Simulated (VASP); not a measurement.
# SiO2 (C2/c) in VASP: single point with PBEsol

Aim: the single point of SiO2 with PBEsol.

Program: VASP 6.6.1. These are calculated values, not measurements. Logs are shortened: lines on timing, memory, paths and dates and some standing lists are left out, and cuts for length are marked.

## 1. The cell of the first run

Symmetry: C2/c, No. 15, monoclinic system. Conventional cell: a = 9.479 Å, b = 4.731 Å, c = 8.729 Å, α = 90.00°, β = 122.17°, γ = 90.00°. Within 2.1 Å of Si (site symmetry 1) lie 4 O at 1.60 to 1.63 Å. Within 2.2 Å of O (site symmetry -1) lie 2 Si at 1.62 Å. Within 2.1 Å of O (site symmetry -1) lie 2 Si at 1.60 Å. O (site symmetry 1) has 2 Si at 1.62 to 1.63 Å within 2.2 Å.

## 2. Single point, PBEsol (strain +0.0125 x Voigt [0, 0, 0, 1, 0, 0])

Input file INCAR:

```
SYSTEM = SiO2
PREC     = Accurate       ! precision mode
ENCUT    = 600            ! plane-wave cutoff, eV
EDIFF    = 1E-6           ! SCF threshold, eV
ISMEAR   = 0              ! smearing method
SIGMA    = 0.05           ! smearing width, eV
LREAL    = .False.        ! projectors in reciprocal space
LASPH    = .True.         ! aspherical terms in the spheres
NELM     = 120            ! most SCF steps
ALGO     = Normal         ! electronic algorithm
ISIF     = 2              ! what is computed and relaxed
LWAVE    = .False.        ! write WAVECAR
LCHARG   = .False.        ! write CHGCAR
GGA      = PS             ! functional
NBANDS   = 44             ! bands
GGA_COMPAT= .False.
```

Input file KPOINTS:

```
regular mesh
0
Gamma
  6 6 6
  0 0 0
```

Input file POSCAR:

```
SiO2
1.0
    0.0000000000      4.7857547850      7.4194169752
    2.3655476716      0.0461862167      7.3897946716
    2.3655476716      4.7395685683      0.0296223036
Si O
4 8
Direct
    0.5631038484      0.5631038484      0.9368961516
    0.3131038484      0.3131038484      0.6868961516
    0.6868961516      0.6868961516      0.3131038484
    0.9368961516      0.9368961516      0.5631038484
    0.6250000000      0.1250000000      0.6250000000
    0.6250000000      0.6250000000      0.1250000000
    0.6250000000      0.6250000000      0.6250000000
    0.1250000000      0.6250000000      0.6250000000
    0.1856870601      0.8143129399      0.1856870601
    0.8143129399      0.1856870601      0.8143129399
    0.4356870601      0.0643129399      0.4356870601
    0.0643129399      0.4356870601      0.0643129399
```

Potentials or basis: VASP PAW PBE potentials, release 64 (Si, O).

Launch:

```
$ cat potpaw_PBE.64/Si/POTCAR potpaw_PBE.64/O/POTCAR > POTCAR
$ mpirun -np 1 vasp_std > vasp.out
```

OUTCAR:

```text
SYSTEM = SiO2
   PREC = Accurate
   ENCUT = 600
   EDIFF = 1E-6
   ISMEAR = 0
   LREAL = .False.
   LASPH = .True.
   NELM = 120
   ISIF = 2
   GGA = PS

 ion  position               nearest neighbor table
   1  0.563  0.563  0.937-   7 1.60   6 1.62  10 1.62   9 1.63   4 3.01   4 3.01
   2  0.313  0.313  0.687-   8 1.60   5 1.62  12 1.62  11 1.63   3 3.01   3 3.01
   3  0.687  0.687  0.313-   7 1.60   6 1.62  11 1.62  12 1.63   2 3.01   2 3.01
   4  0.937  0.937  0.563-   8 1.60   5 1.62   9 1.62  10 1.63   1 3.01   1 3.01
   5  0.625  0.125  0.625-   2 1.62   4 1.62
   6  0.625  0.625  0.125-   1 1.62   3 1.62
   7  0.625  0.625  0.625-   1 1.60   3 1.60
   8  0.125  0.625  0.625-   2 1.60   4 1.60
   9  0.186  0.814  0.186-   4 1.62   1 1.63
  10  0.814  0.186  0.814-   1 1.62   4 1.63
  11  0.436  0.064  0.436-   3 1.62   2 1.63
  12  0.064  0.436  0.064-   2 1.62   3 1.63

  LATTYP: Found a base centered monoclinic cell.
 ALAT       =     9.4793222742
 B/A-ratio  =     0.4990963706
 C/A-ratio  =     0.9208738202
 COS(beta)  =    -0.5323808271

  Lattice vectors:

 A1 = (   2.3655476716,  -4.7395685683,  -0.0296223036)
 A2 = (  -2.3655476716,  -4.7395685683,  -0.0296223036)
 A3 = (   0.0000000000,   4.6933823516,  -7.3601723680)

Analysis of symmetry for initial positions (statically):
=====================================================================
 Subroutine PRICEL returns:
 Original cell was already a primitive cell.

 Routine SETGRP: Setting up the symmetry group for a
 base centered monoclinic supercell.

 Subroutine GETGRP returns: Found  4 space group operations
 (whereof  2 operations were pure point group operations)
 out of a pool of  4 trial point group operations.

The static configuration has the point symmetry C_2 .
 The point group associated with its full space group is C_2h.

Analysis of symmetry for dynamics (positions and initial velocities):
=====================================================================
 Subroutine PRICEL returns:
 Original cell was already a primitive cell.

 Routine SETGRP: Setting up the symmetry group for a
 base centered monoclinic supercell.

 Subroutine GETGRP returns: Found  4 space group operations
 (whereof  2 operations were pure point group operations)
 out of a pool of  4 trial point group operations.

The dynamic configuration has the point symmetry C_2 .
 The point group associated with its full space group is C_2h.

 Subroutine INISYM returns: Found  4 space group operations
 (whereof  2 operations are pure point group operations),
 and found     1 'primitive' translations

----------------------------------------------------------------------------------------

                                     Primitive cell

  volume of cell :     165.6975

  direct lattice vectors                    reciprocal lattice vectors
     0.000000000  4.785754785  7.419416975    -0.211367543  0.105076058  0.067004153
     2.365547672  0.046186217  7.389794672     0.211367543 -0.105921852  0.068322890
     2.365547672  4.739568568  0.029622304     0.211367543  0.105921852 -0.068322890

  length of vectors
     8.828997515  7.759317898  5.297188262     0.245370685  0.246096921  0.246096921

  position of ions in fractional coordinates (direct lattice)
     0.563103848  0.563103848  0.936896152
     0.313103848  0.313103848  0.686896152
     0.686896152  0.686896152  0.313103848
     0.936896152  0.936896152  0.563103848
     0.625000000  0.125000000  0.625000000
     0.625000000  0.625000000  0.125000000
     0.625000000  0.625000000  0.625000000
     0.125000000  0.625000000  0.625000000
     0.185687060  0.814312940  0.185687060
     0.814312940  0.185687060  0.814312940
     0.435687060  0.064312940  0.435687060
     0.064312940  0.435687060  0.064312940

  ion indices of the primitive-cell ions
   primitive index   ion index
                 1           1
                 2           2
                 3           3
                 4           4
                 5           5
                 6           6
                 7           7
                 8           8
                 9           9
                10          10
                11          11
                12          12

----------------------------------------------------------------------------------------

 KPOINTS: regular mesh

Automatic generation of k-mesh.
 Grid dimensions read from file:
 generate k-points for:    6    6    6

 Generating k-lattice:

  Cartesian coordinates                     Fractional coordinates (reciprocal lattice)
    -0.035227924  0.017512676  0.011167359     0.166666667  0.000000000 -0.000000000
     0.035227924 -0.017653642  0.011387148    -0.000000000  0.166666667 -0.000000000
     0.035227924  0.017653642 -0.011387148     0.000000000  0.000000000  0.166666667

  Length of vectors
     0.040895114  0.041016153  0.041016153

  Shift w.r.t. Gamma in fractional coordinates (k-lattice)
     0.000000000  0.000000000  0.000000000

 Subroutine IBZKPT returns following result:
 ===========================================

 Found     68 irreducible k-points:

 Following reciprocal coordinates:
            Coordinates               Weight
  0.000000  0.000000  0.000000      1.000000
  0.166667 -0.000000 -0.000000      4.000000
  0.333333  0.000000 -0.000000      4.000000
  0.500000 -0.000000 -0.000000      2.000000
 -0.000000  0.166667  0.000000      4.000000
  0.166667  0.166667  0.000000      2.000000
[... 16 lines left out ...]
  0.500000 -0.000000  0.166667      4.000000
 -0.333333  0.000000  0.166667      4.000000
 [... further k-points ...]
   k-points           NKPTS =     68   k-points in BZ     NKDIM =     68   number of bands    NBANDS=     44
   number of dos      NEDOS =    301   number of ions     NIONS =     12
   total plane-waves  NPLWV = 193536
   dimension x,y,z NGX =    72 NGY =   64 NGZ =   42
   dimension x,y,z NGXF=   144 NGYF=  128 NGZF=   84
   ions per type =               4   8
   NGX,Y,Z   is equivalent  to a cutoff of  13.56, 13.71, 13.18 a.u.
   NGXF,Y,Z  is equivalent  to a cutoff of  27.11, 27.42, 26.36 a.u.
 SYSTEM =  SiO2
   PREC   = accura    normal or accurate (medium, high low for compatibility)
   ISTART =      0    job   : 0-new  1-cont  2-samecut
   ICHARG =      2    charge: 1-file 2-atom 10-const
   ISPIN  =      1    spin polarized calculation?
   LNONCOLLINEAR =      F non collinear calculations
   LSORBIT =      F    spin-orbit coupling
   LASPH  =      T    aspherical Exc in radial PAW
   ENCUT  =  600.0 eV  44.10 Ry    6.64 a.u.  17.63 15.50 10.58*2*pi/ulx,y,z
   NELM   =    120;   NELMIN=  2; NELMDL= -5     # of ELM steps
   EDIFF  = 0.1E-05   stopping-criterion for ELM
   LREAL  =      F    real-space projection
   EDIFFG = 0.1E-04   stopping-criterion for IOM
   NSW    =      0    number of steps for IOM
   IBRION =     -1    ionic relax: 0-MD 1-quasi-New 2-CG
   NFREE  =      0    steps in history (QN), initial steepest desc. (CG)
   ISIF   =      2    stress and relaxation
   ISYM   =      2    0-nonsym 1-usesym 2-fastsym
   POTIM  = 0.5000    time-step for ionic-motion
   TEBEG  =    0.0;   TEEND  =   0.0 temperature during run
   PSTRESS=    0.0 pullay stress
   NELECT =      64.0000    total number of electrons
   NUPDOWN=      -1.0000    fix difference up-down
   EMIN   =  10.00;   EMAX   =-10.00  energy-range for DOS
   EFERMI =   0.00;   METHOD = LEGACY
   ISMEAR =     0;   SIGMA  =   0.05  broadening in eV -4-tet -1-fermi 0-gaus
   EFERMI_NEDOS =   21; number of points for ismear=-14 and -15
   IALGO  =     38    algorithm
   IMIX   =      4    mixing-type and parameters
     AMIX     =   0.40;   BMIX     =  1.00
     AMIX_MAG =   1.60;   BMIX_MAG =  1.00
  volume/ion in A,a.u.               =      13.81        93.18
  Fermi-wavevector in a.u.,A,eV,Ry     =   1.192238  2.253003 19.339739  1.421431
  Thomas-Fermi vector in A             =   2.328281
   LORBIT       =      0    0 simple, 1 ext, 2 COOP (PROOUT), +10 PAW based schemes
   GGA     = PS    functional components
   LHFCALC =     F    Hartree Fock is set to
   AEXX    =    0.0000 exact exchange contribution
   IVDW    =     0    specifies the selected vdW correction
   LEPSILON=     F    determine dielectric tensor
   LRPA    =     F    only Hartree local field effects (RPA)
 non-spin polarized calculation
 Gauss-broadening in eV      SIGMA  =   0.05
  energy-cutoff  :      600.00
  volume of cell :      165.70
 maximum number of plane-waves:      5562
 NGX is ok and might be reduce to    72
   NGX = 35   NGY = 31   NGZ = 21

 number of electron      64.0000005 magnetization

 Free energy of the ion-electron system (eV)
  ---------------------------------------------------
  ext. energy  EPLUGINS =         0.00000000
  ---------------------------------------------------
  free energy    TOTEN  =       -98.57744040 eV

  energy without entropy =      -98.57744040  energy(sigma->0) =      -98.57744040

 E-fermi :   0.5409     XC(G=0):  -8.8479

 val. band max:        0.3112333428   @ k =   0.0000   0.0000   0.0000
 cond. band min:       5.9356182283   @ k =   0.0000   0.0000   0.0000
 fundamental gap:      5.6243848855
 Fermi energy:         0.5408719803

 k-point     1 :       0.0000    0.0000    0.0000
  band No.  band energies     occupation
      1     -18.9850      2.00000
      2     -18.0571      2.00000
      3     -18.0547      2.00000
      4     -16.9594      2.00000
      5     -16.9438      2.00000
      6     -16.8211      2.00000
[... 36 lines left out ...]
     43      11.9418      0.00000
     44      12.4871      0.00000
[... 1040 lines left out ...]
      4     -17.5781      2.00000
      5     -16.9697      2.00000
      6     -16.9312      2.00000
[... 36 lines left out ...]
     43      11.3917      0.00000
     44      11.4701      0.00000

 [... further k-points ...]

------------------------ aborting loop because EDIFF is reached ----------------------------------------

  FORCE on cell =-STRESS in cart. coord.  units (eV):
  Direction    XX          YY          ZZ          XY          YZ          ZX
  --------------------------------------------------------------------------------------
  -------------------------------------------------------------------------------------
  Total        0.4640157      0.2264171      0.3894778      0.0000000     -2.3752876     -0.0000000
  in kB        4.4867029      2.1892928      3.7659743      0.0000000    -22.9673492     -0.0000000
  external PRESSURE =       3.4806566 kB  Pullay stress =       0.0000000 kB

 VOLUME and BASIS-vectors are now :
 -----------------------------------------------------------------------------
  energy-cutoff  :      600.00
  volume of cell :      165.70
      direct lattice vectors                 reciprocal lattice vectors
     0.000000000  4.785754785  7.419416975    -0.211367543  0.105076058  0.067004153
     2.365547672  0.046186217  7.389794672     0.211367543 -0.105921852  0.068322890
     2.365547672  4.739568568  0.029622304     0.211367543  0.105921852 -0.068322890

 POSITION                                       TOTAL-FORCE (eV/Angst)
 -----------------------------------------------------------------------------------
      3.54832      7.16137      8.36688         0.318804      0.301070      0.028534
      2.36555      4.76849      4.65717        -0.318804      0.301070      0.028534
      2.36555      4.80302     10.18167        -0.318804     -0.301070     -0.028534
      3.54832      7.19590     13.89137         0.318804     -0.301070     -0.028534
      1.77416      5.95910      5.57937        -0.000000      0.000000     -0.000000
      1.77416      3.61241      9.25946        -0.000000      0.000000      0.000000
      2.95693      5.98219      9.27427        -0.000000      0.000000     -0.000000
      2.95693      3.58932      5.56456        -0.000000      0.000000      0.000000
      2.36555      1.80634      7.40080        -0.146697     -0.027474      0.184924
      2.36555      7.76517      7.43804        -0.146697      0.027474     -0.184924
      1.18277      4.15303      3.72071         0.146697     -0.027474      0.184924
      1.18277      0.63272      3.69871         0.146697      0.027474     -0.184924
 -----------------------------------------------------------------------------------
    total drift:                                0.000000      0.000000      0.000000

  FREE ENERGIE OF THE ION-ELECTRON SYSTEM (eV)
  ---------------------------------------------------
  free  energy   TOTEN  =       -98.5774403988 eV

  energy  without entropy=      -98.5774403988  energy(sigma->0) =      -98.57744040
```

It took 28 min on 1 thread of Intel Xeon 8259CL, shared host; peak memory 0.68 GiB.

Results:

- Free energy: -98.5774 eV
- Pressure: 0.3 GPa
- Largest force: 0.439 eV/Å
- Band gap on the k mesh: 5.62 eV

Forces on the atoms (eV/Å):
```
Si   0.319  0.301  0.029
Si  -0.319  0.301  0.029
Si  -0.319 -0.301 -0.029
Si   0.319 -0.301 -0.029
O    0.000  0.000  0.000
O    0.000  0.000  0.000
O    0.000  0.000  0.000
O    0.000  0.000  0.000
O   -0.147 -0.027  0.185
O   -0.147  0.027 -0.185
O    0.147 -0.027  0.185
O    0.147  0.027 -0.185
```

Caveat: the cell differs from its parent crystal (strain +0.0125 x Voigt [0, 0, 0, 1, 0, 0]); the PAW data sets were made with another functional, which shifts forces and pressure a little. A k mesh can miss the band edges.
